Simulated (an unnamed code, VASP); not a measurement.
FeO in VASP and in the unnamed code

```
CELL_PARAMETERS angstrom
1.51882 0.87689 2.51958
-1.51882 0.87689 2.51958
0.00000 -1.75378 2.51958
ATOMIC_POSITIONS crystal
Fe 0.00000 0.00000 0.00000
O 0.50000 0.50000 0.50000
```

Alike in both runs: task single point; functional PBE; k mesh 11 × 11 × 11; occupations gaussian, width 0.05 eV; collinear spin.

|  | VASP | unnamed code |
| --- | --- | --- |
| version | VASP 6.6.1 | unnamed code |
| potentials or method | VASP PAW PBE potentials, release 64 (Fe_sv, O) | unnamed-code PAW |
| plane-wave cutoff (eV) | 700 | 420 |
| valence electrons in the cell | 22 | 22 |

|  | VASP | unnamed code | unnamed code less VASP |
| --- | --- | --- | --- |
| gap on the k mesh at the Fermi level (eV) | none | none | - |
| pressure (GPa) | -2.4 | -1.2 | +1.12 |
| traceless stress, the component that is largest in VASP (GPa) | -0.56 | -0.55 | +0.001 |
| net moment per atom (μB) | 2.00 | 2.00 | 0.000 |
| size of the moment on the site where the two differ most (μB) | 3.48 | 3.45 | -0.026 |

Site moments also hang on the region over which each program counts them. A gap of «none» marks a metal or a gap that the smearing closes.

Time and hardware:

- unnamed code: 9.5 s of wall time on 1 thread of an Intel Xeon at 2.3 GHz, started by `dft run input.yaml --threads 1 --pin off --max-ram 3584MiB --backend cpu --events-out ev --progress --plain --runs-dir out`.

Each run was timed once on a host shared with other jobs, which can slow it. A run may also have computed things that aren't shown. The unnamed code was a development build. These times show the scale of the cost.
